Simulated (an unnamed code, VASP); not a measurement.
# One calculation of Bi, two programs

```
Bi
1.0
     0.00000    3.46734    3.46734
     3.46734    0.00000    3.46734
     3.46734    3.46734    0.00000
Bi
2
Direct
  0.12500 0.12500 0.12500
  0.87500 0.87500 0.87500
```

Alike in both runs: task single point; functional r2SCAN; k mesh 9 × 9 × 9; occupations fermi-dirac, width 0.1 eV; no spin polarisation.

|  | VASP | unnamed code |
| --- | --- | --- |
| version | VASP 6.6.1 | unnamed code |
| potentials or method | VASP PAW PBE potentials, release 64 (Bi_d) | plane waves (500 eV) with PAW, scalar-relativistic |
| plane-wave cutoff (eV) | 550 | 500 |
| valence electrons in the cell | 30 | 30 |

```csv
,VASP,unnamed code,unnamed code less VASP
pressure (GPa),5.3,5.3,+0.04
```

VASP's potentials were made for PBE, not for r2SCAN.

Neither program's run includes spin-orbit coupling.

How long it took:

|  | VASP | unnamed code |
| --- | --- | --- |
| wall time | not given | 10 s |
| run on | 1 core | 1 thread |
| processor | Intel Xeon 6975P-C (Granite Rapids) | Intel Xeon Platinum 8259CL (Skylake/Cascade Lake) |
| launch command | `mpirun -np 1 vasp_std > vasp.out` | `dft run input.yaml --threads 1 --pin off --max-ram 3584MiB --backend cpu --events-out ev --progress --plain --runs-dir out` |

Each time is that of a single run on a host shared with other jobs, which can slow it. A run may also have computed things that aren't shown. The unnamed code was a development build.
